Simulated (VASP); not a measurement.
# Li8Nb8O25 (a cell with a defect) in VASP: a series of runs

Li8Nb8O25 (a cell with a defect) is run at these levels: PBE; tasks: single point.

Program: VASP 6.6.1. These are calculated values, not measurements. Logs are shortened: lines on timing, memory, paths and dates and some standing lists are left out, and cuts for length are marked.

### 1 The cell of the first run

The cell holds a defect, 41 atoms: a = 5.550 Å, b = 11.101 Å, c = 11.101 Å, α = 55.75°, β = 55.75°, γ = 55.75°.

### 2 Single point, PBE, collinear spin

Contents of INCAR:

```
SYSTEM = Li8Nb8O25
PREC     = Accurate       ! precision mode
ENCUT    = 520            ! plane-wave cutoff, eV
EDIFF    = 1E-6           ! SCF threshold, eV
ISMEAR   = 0              ! smearing method
SIGMA    = 0.01           ! smearing width, eV
LREAL    = Auto         
LASPH    = .True.         ! aspherical terms in the spheres
NELM     = 150            ! most SCF steps
ALGO     = Normal         ! electronic algorithm
ISIF     = 2              ! what is computed and relaxed
LWAVE    = .False.        ! write WAVECAR
LCHARG   = .False.        ! write CHGCAR
ISPIN    = 2              ! spin polarisation
MAGMOM   = 0 0 0 0 0 0 0 0 0 0 0 0 0 -0.01 0 0 0 0.05 0 0 0 0 0 0 0 0 0 0 0.01 0 0 0.41 0.01 0 0 0 0 0 0.02 0 0.48 ! initial moments
LORBIT   = 11             ! projections on sites
NUPDOWN  = 1.0            ! fixed moment
LMAXMIX  = 4              ! l up to which the mixer works
GGA      = PE             ! functional
NELECT   = 279.0        
NBANDS   = 169            ! bands
```

Contents of KPOINTS:

```
Automatic mesh
0
Gamma
  1 1 1
  0.25 0.25 0.25
```

Contents of POSCAR:

```
Li8Nb8O25
1.0
    2.5949501400      1.4981951600      4.6722232500
   -5.1899002700      2.9963903200      9.3444465000
    0.0000000000     -5.9927806400      9.3444465000
Li Nb O
8 8 25
Direct
    0.7789174255      0.3349614035      0.3558969747
    0.2260650242      0.1049922034      0.1059318065
    0.7136596009      0.3594329708      0.8566029368
    0.2048526479      0.1174620283      0.6065324906
    0.6958707849      0.8647983752      0.3565613512
    0.2047736268      0.6124785700      0.1057999091
    0.7070780868      0.8643243946      0.8717922471
    0.3119592777      0.6349529372      0.6214523853
    1.0313826851      0.5030827376      0.4923775303
    0.4993175806      0.2502694257      0.2498648255
    0.9891412079      0.5100647762      0.9948872459
    0.4930576862      0.2559706592      0.7523157208
    0.9854843614      1.0078064184      0.5029219878
    0.4839726844      0.7374085772      0.2645445572
    0.9979057511      0.9985687850      1.0007842566
    0.4880515659      0.7542448032      0.7494254462
    0.2722676679      0.3182103512      0.4416474124
    0.6499107789      0.4435980940      0.1169514424
    0.8890858579      0.1465356370      0.3177758291
    0.3891591564      0.0726074664      0.3906615939
    0.7847003543      0.1854751696      0.0736016209
    0.1512112110      0.3845716003      0.1880626264
    0.2873481212      0.3244409212      0.9385070894
    0.6714595237      0.4329783251      0.6383645358
    0.8991926273      0.1317035894      0.8207323690
    0.3948193305      0.0701712748      0.8918897368
    0.7799140386      0.1945859967      0.5704102643
    0.1391726262      0.3753096350      0.6998375239
    0.2898411491      0.8430334190      0.4312542306
    0.6504485961      0.9363811723      0.1357783985
    0.8761424275      0.6346220787      0.3254013844
    0.2335096891      0.6245642936      0.4779386706
    0.7878801153      0.6931818333      0.0663663421
    0.1436663164      0.8823261408      0.1981921001
    0.2897725085      0.8184858651      0.9451044089
    0.6366411414      0.9449172272      0.6310792517
    0.9001170688      0.6420921848      0.8094499895
    0.3867198225      0.5715171669      0.8904038724
    0.6848404798      0.6963668193      0.5795070391
    0.1175181399      0.8924923518      0.7016626191
    0.4806776029      0.5351831689      0.3134019069
```

Potentials or basis: VASP PAW PBE potentials, release 64 (Li_sv, Nb_sv, O).

Command:

```sh
$ cat potpaw_PBE.64/Li_sv/POTCAR potpaw_PBE.64/Nb_sv/POTCAR potpaw_PBE.64/O/POTCAR > POTCAR
$ mpirun -np 1 vasp_std > vasp.out
```

OUTCAR:

```text
SYSTEM = Li8Nb8O25
   PREC = Accurate
   ENCUT = 520
   EDIFF = 1E-6
   ISMEAR = 0
   LREAL = Auto
   LASPH = .True.
   NELM = 150
   ISIF = 2
   ISPIN = 2
   LORBIT = 11
   NUPDOWN = 1.0
   GGA = PE
   NELECT = 279.0

 ion  position               nearest neighbor table
   1  0.779  0.335  0.356-  41 1.86  22 1.96  27 1.98  19 2.05  13 2.81
   2  0.226  0.105  0.106-  30 2.09  19 2.13  23 2.15  26 2.19  21 2.26
   3  0.714  0.359  0.857-  28 2.03  38 2.10  21 2.16  24 2.19  23 2.19
   4  0.205  0.117  0.607-  17 2.01  25 2.03  36 2.11  27 2.20  20 2.25
   5  0.696  0.865  0.357-  29 2.03  20 2.05  39 2.09  34 2.13  30 2.23
   6  0.205  0.612  0.106-  35 2.08  31 2.12  18 2.12  33 2.17  38 2.22
   7  0.707  0.864  0.872-  26 1.99  33 2.00  40 2.04  35 2.24
   8  0.312  0.635  0.621-  32 1.95  24 1.99  37 2.05  29 2.07  39 2.26
   9  0.031  0.503  0.492-  31 1.91  17 1.92  24 1.98  32 2.09  28 2.14  39 2.20  41 2.22
  10  0.499  0.250  0.250-  20 1.88  22 1.88  21 1.92  17 2.10  18 2.13  19 2.15
  11  0.989  0.510  0.995-  18 1.87  37 1.89  23 1.96  33 2.07  38 2.15  22 2.18
  12  0.493  0.256  0.752-  28 1.86  26 1.92  27 1.95  23 2.07  24 2.10  25 2.19
  13  0.985  0.008  0.503-  29 1.87  36 1.89  19 1.91  27 2.07  40 2.15  20 2.18   1 2.81
  14  0.484  0.737  0.265-  34 1.87  41 2.00  32 2.01  33 2.01  31 2.12  29 2.18  30 2.24
  15  0.998  0.999  0.001-  25 1.86  30 1.88  35 1.90  21 2.10  34 2.18  26 2.20
  16  0.488  0.754  0.749-  39 1.85  38 1.90  40 1.90  36 2.12  35 2.15  37 2.19
  17  0.272  0.318  0.442-   9 1.92   4 2.01  10 2.10
[... 10 lines left out ...]
  28  0.139  0.375  0.700-  12 1.86   3 2.03   9 2.14
  29  0.290  0.843  0.431-  13 1.87   5 2.03   8 2.07  14 2.18
  30  0.650  0.936  0.136-  15 1.88   2 2.09   5 2.23  14 2.24
  31  0.876  0.635  0.325-   9 1.91  14 2.12   6 2.12
  32  0.234  0.625  0.478-   8 1.95  14 2.01   9 2.09
  33  0.788  0.693  0.066-   7 2.00  14 2.01  11 2.07   6 2.17
  34  0.144  0.882  0.198-  14 1.87   5 2.13  15 2.18
  35  0.290  0.818  0.945-  15 1.90   6 2.08  16 2.15   7 2.24
  36  0.637  0.945  0.631-  13 1.89   4 2.11  16 2.12
  37  0.900  0.642  0.809-  11 1.89   8 2.05  16 2.19
  38  0.387  0.572  0.890-  16 1.90   3 2.10  11 2.15   6 2.22
  39  0.685  0.696  0.580-  16 1.85   5 2.09   9 2.20   8 2.26
  40  0.118  0.892  0.702-  16 1.90   7 2.04  13 2.15
  41  0.481  0.535  0.313-   1 1.86  14 2.00   9 2.22

  LATTYP: Found a base centered monoclinic cell.
 ALAT       =    15.1977748256
 B/A-ratio  =     0.6829815986
 C/A-ratio  =     0.3652177898
 COS(beta)  =    -0.0918250328

  Lattice vectors:

 A1 = (   7.7848504100,  -1.4981951600,  -4.6722232500)
 A2 = (   2.5949501400,   7.4909758000,  -4.6722232500)
 A3 = (   2.5949501400,   1.4981951600,   4.6722232500)

Analysis of symmetry for initial positions (statically):
=====================================================================
 Subroutine PRICEL returns:
 Original cell was already a primitive cell.

 Routine SETGRP: Setting up the symmetry group for a
[... 236 lines left out ...]

 E-fermi :   3.8838     XC(G=0): -10.8126

 val. band max:        4.5097436106   @ k =   0.2500   0.2500   0.2500
 cond. band min:       5.8037532488   @ k =   0.2500   0.2500   0.2500
 fundamental gap:      1.2940096381
 Fermi energy:         4.6231476163

 spin component 1

 k-point     1 :       0.2500    0.2500    0.2500
  band No.  band energies     occupation
      1     -50.8505      1.00000
      2     -50.8120      1.00000
      3     -50.8054      1.00000
      4     -50.7813      1.00000
      5     -50.7627      1.00000
      6     -50.7544      1.00000
[... 143 lines left out ...]
    150       7.8616      0.00000
    151       7.9565      0.00000
 Fermi energy:         3.8838115113

 spin component 2

 k-point     1 :       0.2500    0.2500    0.2500
  band No.  band energies     occupation
      1     -50.8529      1.00000
      2     -50.8206      1.00000
      3     -50.8022      1.00000
      4     -50.7800      1.00000
      5     -50.7622      1.00000
      6     -50.7546      1.00000
[... 143 lines left out ...]
    150       7.8799      0.00000
    151       7.9666      0.00000
 [bands above 151 left out]

------------------------ aborting loop because EDIFF is reached ----------------------------------------

  FORCE on cell =-STRESS in cart. coord.  units (eV):
  Direction    XX          YY          ZZ          XY          YZ          ZX
  --------------------------------------------------------------------------------------
  -------------------------------------------------------------------------------------
  Total       17.3326007     12.9727768     10.5982705     -1.2324350     -0.2517248     -1.4285651
  in kB       63.7003884     47.6772606     38.9505279     -4.5294178     -0.9251335     -5.2502306
  external PRESSURE =      50.1093923 kB  Pullay stress =       0.0000000 kB

 VOLUME and BASIS-vectors are now :
 -----------------------------------------------------------------------------
  energy-cutoff  :      520.00
  volume of cell :      435.95
      direct lattice vectors                 reciprocal lattice vectors
     2.594950140  1.498195160  4.672223250     0.192681930  0.111244964  0.071343623
    -5.189900270  2.996390320  9.344446500    -0.096340965  0.055622482  0.035671811
     0.000000000 -5.992780640  9.344446500     0.000000000 -0.111244964  0.035671811

 POSITION                                       TOTAL-FORCE (eV/Angst)
 -----------------------------------------------------------------------------------
      0.28284      0.03783     10.09497        -0.001822     -0.003399      0.001505
      0.04173      0.01846      3.02719        -0.006986      0.004603      0.000479
     -0.01351     -2.98723     14.69756        -0.005213     -0.000722     -0.002786
     -0.07803     -2.97594      7.72245         0.003823      0.006484     -0.007724
     -2.68247      1.49703     14.66419        -0.002936     -0.006560     -0.002189
     -2.64733      1.50798      7.66866        -0.004529      0.003275     -0.000665
[... 33 lines left out ...]
     -4.32699     -1.35459     15.44557         0.008025      0.007444     -0.006970
     -1.53021      0.44562     10.17539        -0.004481      0.003681     -0.003942
 -----------------------------------------------------------------------------------
    total drift:                                0.001557     -0.001888     -0.000475

  FREE ENERGIE OF THE ION-ELECTRON SYSTEM (eV)
  ---------------------------------------------------
  free  energy   TOTEN  =      -317.7821430155 eV

  energy  without entropy=     -317.7821430155  energy(sigma->0) =     -317.78214302

 total charge

# of ion       s       p       d       tot
------------------------------------------
    1        2.026   0.065   0.000   2.092
    2        2.012   0.043   0.000   2.055
    3        2.013   0.046   0.000   2.059
    4        2.015   0.049   0.000   2.064
    5        2.015   0.049   0.000   2.064
    6        2.013   0.045   0.000   2.058
[... 33 lines left out ...]
   40        1.569   3.500   0.000   5.069
   41        1.595   3.388   0.000   4.983
--------------------------------------------------
tot         73.126 136.790  16.757 226.672

 magnetization (x)

# of ion       s       p       d       tot
------------------------------------------
    1       -0.000  -0.000   0.000  -0.000
    2       -0.000  -0.000   0.000  -0.000
    3        0.000   0.000   0.000   0.000
    4       -0.000  -0.000   0.000  -0.000
    5        0.000   0.000   0.000   0.000
    6       -0.000  -0.000   0.000  -0.000
[... 33 lines left out ...]
   40        0.000   0.001   0.000   0.001
   41        0.006   0.421   0.000   0.427
--------------------------------------------------
tot          0.014   0.861  -0.008   0.866
```

Wall time 6.2 min (1 thread of Intel Xeon Platinum 8488C (Sapphire Rapids), shared host); peak memory 0.89 GiB.

What came out:

* Free energy: -317.7821 eV
* Largest force: 0.039 eV/Å
* Net moment: 1.00 μB per cell
* Site moments: Li -0.00, +0.00 (each value once); Nb -0.00, +0.00, -0.01 (each value once); O +0.00, +0.04, -0.00, +0.01, +0.36, +0.43 (each value once) μB
* Valence electrons inside the program's atomic spheres: Li 2.09, 2.06, 2.07, 2.08 (each value once); Nb 10.37, 10.46, 10.44, 10.43, 10.48, 10.40, 10.47 (each value once); O 5.08, 5.07, 5.09, 5.06, 5.00, 4.98 (each value once)

Forces on the atoms (eV/Å):
```
Li  -0.002 -0.003  0.002
Li  -0.007  0.005  0.000
Li  -0.005 -0.001 -0.003
Li   0.004  0.006 -0.008
Li  -0.003 -0.007 -0.002
Li  -0.005  0.003 -0.001
Li  -0.005  0.001 -0.006
Li  -0.001 -0.010  0.004
Nb  -0.016 -0.002 -0.012
Nb   0.014  0.013  0.023
Nb   0.013  0.000  0.033
Nb   0.023 -0.005  0.027
Nb   0.003  0.010  0.027
Nb   0.008  0.034  0.016
Nb   0.010  0.000  0.036
Nb   0.012 -0.024  0.019
O   -0.011  0.010  0.004
O    0.008  0.004 -0.005
O    0.001 -0.012 -0.011
O   -0.012 -0.012 -0.014
O    0.003 -0.012 -0.007
O    0.001  0.013 -0.014
O   -0.004  0.018 -0.006
O    0.012 -0.009  0.000
O   -0.012  0.002 -0.017
O   -0.017  0.005  0.000
O    0.005 -0.019 -0.004
O   -0.002  0.009 -0.009
O   -0.008  0.008 -0.007
O    0.005  0.003 -0.009
O    0.004 -0.013  0.001
O   -0.001 -0.011  0.017
O    0.009 -0.017 -0.012
O   -0.008  0.005 -0.009
O   -0.009  0.008 -0.007
O    0.009 -0.007 -0.005
O   -0.017 -0.007 -0.020
O   -0.008  0.019 -0.006
O    0.001 -0.016 -0.007
O    0.008  0.007 -0.007
O   -0.004  0.004 -0.004
```

Caveat: the k points lie up to 1.14 Å⁻¹ apart, too coarse for converged energies, forces and pressures; the cell carries a net charge on a neutralising background, which shifts energy and pressure; the cell is charged against a uniform background, so pressure and absolute levels hang on convention; the cutoff is under 1.25 times the usual one of these potentials, so pressure, stress and relaxed cells hold a basis-set (Pulay) error; the total moment is fixed, so each spin has its own Fermi level and the state may be an excited one.

### 3 Single point, PBE

Contents of INCAR:

```
  ALGO = Normal
  EDIFF = 1E-6
  ENCUT = 520
  GGA = PE
  ISIF = 2
  ISMEAR = -1
  LASPH = True
  LCHARG = False
  LREAL = Auto
  LWAVE = False
  NBANDS = 165
  NELM = 60
  PREC = Accurate
  SIGMA = 0.01
```

Contents of KPOINTS:

```
Automatic mesh
0
Gamma
  2 2 2
  0.5 0.5 0.5
```

Contents of POSCAR:

```
Li8Nb8O25
1.0
    2.5949501352      1.4981951591      4.6722232478
   -5.1899002704      2.9963903182      9.3444464955
    0.0000000000     -5.9927806363      9.3444464955
Li Nb O
8 8 25
Direct
    0.7834920766      0.3325101861      0.3548541531
    0.2139182077      0.1165677375      0.1080643639
    0.7075973711      0.3589699757      0.8632143513
    0.2075565898      0.1123174338      0.6077752344
    0.6998700743      0.8631606394      0.3627770213
    0.2183726640      0.6088205453      0.1067136508
    0.7141895601      0.8626656772      0.8615621574
    0.2827502816      0.6347582360      0.6214592896
    1.0016518642      0.4974007922      0.4990883775
    0.5022580075      0.2492923946      0.2498533070
    0.9950679681      0.5079203551      0.9956390223
    0.4842159886      0.2525514753      0.7534619834
    0.9883934831      1.0043950398      0.5040093096
    0.5019081366      0.7571980327      0.2438553040
    1.0022511956      1.0010091568      0.9961704106
    0.4929191118      0.7525690888      0.7491922323
    0.2672326039      0.3176427208      0.4447773080
    0.6508497709      0.4440073540      0.1282196855
    0.8876296343      0.1448911358      0.3198452025
    0.3865770135      0.0733641533      0.3897039501
    0.7851968310      0.1868809458      0.0732689786
    0.1540607439      0.3881401237      0.1871885050
    0.2839544394      0.3242010110      0.9384206275
    0.6480457753      0.4405819197      0.6384264844
    0.8914476744      0.1348945617      0.8206823916
    0.3885497604      0.0681402079      0.8924936850
    0.7744794382      0.1952232419      0.5724669634
    0.1317774855      0.3778705457      0.6998759378
    0.2847579897      0.8356114214      0.4373926750
    0.6401376519      0.9414368365      0.1359728948
    0.8854907960      0.6366097326      0.3219533413
    0.2874336072      0.6052953814      0.4507876119
    0.7906605301      0.7007162470      0.0593039395
    0.1397550324      0.8817656222      0.1987130577
    0.2820535292      0.8194589394      0.9467017851
    0.6353177354      0.9450034555      0.6364015907
    0.8973821317      0.6415900689      0.8123151854
    0.3910911044      0.5703592920      0.8889485952
    0.7152797554      0.6969112460      0.5762916129
    0.1258405156      0.8922657438      0.6983021722
    0.4920293498      0.5400756724      0.3276004514
```

Potentials or basis: VASP PAW PBE potentials, release 64 (Li_sv, Nb_sv, O).

Command:

```sh
$ cat potpaw_PBE.64/Li_sv/POTCAR potpaw_PBE.64/Nb_sv/POTCAR potpaw_PBE.64/O/POTCAR > POTCAR
$ mpirun -np 1 vasp_std > vasp.out
```

Run time: 21 min. Hardware: 1 thread of Oxide Virtual Turin-like, shared host; peak memory 0.68 GiB.

Results (log left out):

```yaml
Free_energy: -323.4984 eV
Largest_force: 0.288 eV/Å
Band_gap_on_the_k_mesh: 3.10 eV
```

Forces on the atoms (eV/Å):
```
Li   0.011 -0.008 -0.006
Li   0.005  0.006 -0.005
Li   0.003 -0.003 -0.011
Li   0.002  0.004 -0.010
Li   0.012  0.003 -0.005
Li  -0.004  0.005 -0.003
Li   0.003 -0.003 -0.003
Li   0.004 -0.005 -0.013
Nb   0.045 -0.007  0.035
Nb   0.031  0.004  0.047
Nb   0.019  0.005 -0.002
Nb   0.083  0.044  0.038
Nb   0.015 -0.011  0.023
Nb   0.016  0.032  0.010
Nb   0.087 -0.009  0.007
Nb   0.063 -0.001  0.029
O    0.004 -0.019 -0.002
O    0.029  0.029 -0.027
O   -0.024 -0.008 -0.019
O   -0.033 -0.014 -0.012
O   -0.029  0.018  0.027
O    0.001  0.025 -0.043
O   -0.029 -0.021  0.043
O    0.021  0.010 -0.039
O   -0.034 -0.017  0.009
O   -0.052 -0.027 -0.045
O   -0.030 -0.003  0.033
O   -0.013  0.015 -0.026
O   -0.022  0.019  0.028
O    0.002 -0.001 -0.019
O   -0.030 -0.035 -0.006
O   -0.204 -0.157  0.130
O    0.021 -0.010  0.031
O   -0.030  0.006 -0.006
O   -0.030 -0.001  0.020
O    0.019 -0.013 -0.001
O   -0.043 -0.013 -0.030
O   -0.030 -0.017 -0.008
O   -0.030  0.017  0.017
O    0.008  0.023 -0.037
O    0.162  0.137 -0.149
```

Levels at points of the mesh, in eV from the valence-band top:
```csv
k point,band 137,band 138,band 139,band 140,band 141,band 142
"(0.25, 0.25, 0.25)",-0.47,-0.32,-0.01,3.10,3.23,3.27
```

Caveat: the k points lie up to 0.57 Å⁻¹ apart; the cutoff is under 1.25 times the usual one of these potentials, so pressure, stress and relaxed cells hold a basis-set (Pulay) error.
